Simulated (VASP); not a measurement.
Here is a VASP 6.6.1 calculation.

The input INCAR:

```
  ALGO = Normal
  EDIFF = 1E-6
  ENCUT = 600
  GGA = PE
  GGA_COMPAT = F
  ISIF = 2
  ISMEAR = -1
  LASPH = T
  LCHARG = T
  LELF = T
  LREAL = F
  LVHAR = T
  LWAVE = F
  NBANDS = 26
  NELM = 120
  PREC = Accurate
  SIGMA = 0.02
```

The input KPOINTS:

```
k-points
0
Gamma
  11 11 6
```

POSCAR

```
ZnO
1.0
    3.2709198325      0.0000000000      0.0000000000
   -1.6354599162      2.8326996687      0.0000000000
    0.0000000000      0.0000000000      5.2382632560
Zn O
2 2
Direct
    0.3333333333      0.6666666667      0.0004799578
    0.6666666667      0.3333333333      0.5004799578
    0.3333333333      0.6666666667      0.3816200422
    0.6666666667      0.3333333333      0.8816200422
```

Potentials or basis: VASP PAW PBE potentials, release 64 (Zn, O).

The run is started by

```bash
$ cat potpaw_PBE.64/Zn/POTCAR potpaw_PBE.64/O/POTCAR > POTCAR
$ mpirun -np 1 vasp_std > vasp.out
```

(1) Predict the pressure.

(2) What does it give for the band gap on the k mesh?

Results:

(1) 2.9 GPa.

(2) 0.76 eV.

Caveat: semilocal functionals underestimate gaps, and a narrow one can read as zero.

The PBE single point behind this (4 atoms in its input) took 98 s (wall time) on one MPI rank of AMD EPYC 7R43 (Zen 3). The host was shared with other jobs.
